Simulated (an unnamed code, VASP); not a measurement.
## One calculation of SiGeH2, two programs

The input POSCAR:

```
SiGeH2
1.0
    3.9342551494      0.0000000000      0.0000000000
   -1.9671275747      3.4071649043      0.0000000000
    0.0000000000      0.0000000000     31.1052000000
Si Ge H
1 1 2
Direct
    0.3333333333      0.6666666667      0.3326469565
    0.6666666667      0.3333333333      0.3094191998
    0.3333333333      0.6666666667      0.3805662280
    0.6666666667      0.3333333333      0.2601145519
```

The input INCAR.step1:

```
ALGO = Normal
DIPOL = 0.5 0.5 0.321
EDIFF = 1E-5
ENCUT = 450
GGA = PE
GGA_COMPAT = False
IDIPOL = 3
ISMEAR = -1
LASPH = True
LCHARG = False
LDIPOL = True
LREAL = False
LWAVE = True
NBANDS = 18
NELM = 120
NELMDL = -8
PREC = Accurate
SIGMA = 0.05
```

INCAR.step2

```
ALGO = Normal
DIPOL = 0.5 0.5 0.321
EDIFF = 1E-6
ENCUT = 450
GGA_COMPAT = False
IDIPOL = 3
ISIF = 2
ISMEAR = -1
ISTART = 1
LASPH = True
LCHARG = False
LDIPOL = True
LMIXTAU = True
LREAL = False
LWAVE = False
METAGGA = R2SCAN
NBANDS = 18
NELM = 120
PREC = Accurate
SIGMA = 0.05
```

KPOINTS

```
k-points
0
Gamma
  6 6 1
```

Input for the unnamed code:

```yaml
crystal:
  lattice:
    - [3.9342551494, 0.0, 0.0]
    - [-1.9671275747, 3.4071649043, 0.0]
    - [0.0, 0.0, 31.1052]
  atoms:
    - { symbol: Si, position: [0.3333333333, 0.6666666667, 0.3326469565] }
    - { symbol: Ge, position: [0.6666666667, 0.3333333333, 0.3094191998] }
    - { symbol: H, position: [0.3333333333, 0.6666666667, 0.380566228] }
    - { symbol: H, position: [0.6666666667, 0.3333333333, 0.2601145519] }
  periodic: [true, true, false]
kpoints:
  mp_grid: { grid: [6, 6, 1] }
hamiltonian:
  xc: r2scan
scf:
  occupations: { method: fermi_dirac, width: 0.05 }
  n_extra_bands: 5
output:
  forces: true
  stress: true
  eigenvalues: true
```

Alike in both runs: task single point; functional r2SCAN; k mesh 6 × 6 × 1; occupations fermi-dirac, width 0.05 eV; no spin polarisation.

```csv
,VASP,unnamed code
version,VASP 6.6.1,unnamed code
potentials or method,"VASP PAW PBE potentials, release 64 (Si, Ge_d, H)",plane waves
plane-wave cutoff (eV),450,500
valence electrons in the cell,20,20
```

The unnamed code gave:

- gap on the k mesh at the Fermi level (eV): 2.26
- rms of the force components (eV/Å): 0.002

**Question.** Which values does VASP return?

**Answer.** gap on the k mesh at the Fermi level (eV): 2.25; rms of the force components (eV/Å): 0.015.

VASP's potentials were made for PBE, not for r2SCAN. Atom by atom the forces differ by 0.015 eV/Å (rms over components). With one functional, cell and mesh, what is left measures potentials, basis and numerics.

How long it took:

- unnamed code: 9.7 s of wall time on 4 threads of an Arm Neoverse V1, started by `dft run input.yaml --threads 4 --pin off --max-ram 4608MiB --backend cpu --events-out ev --progress --plain --runs-dir out`.

Each time is that of a single run on a host shared with other jobs, which can slow it. A run may also have computed things that aren't shown. The unnamed code was a development build.
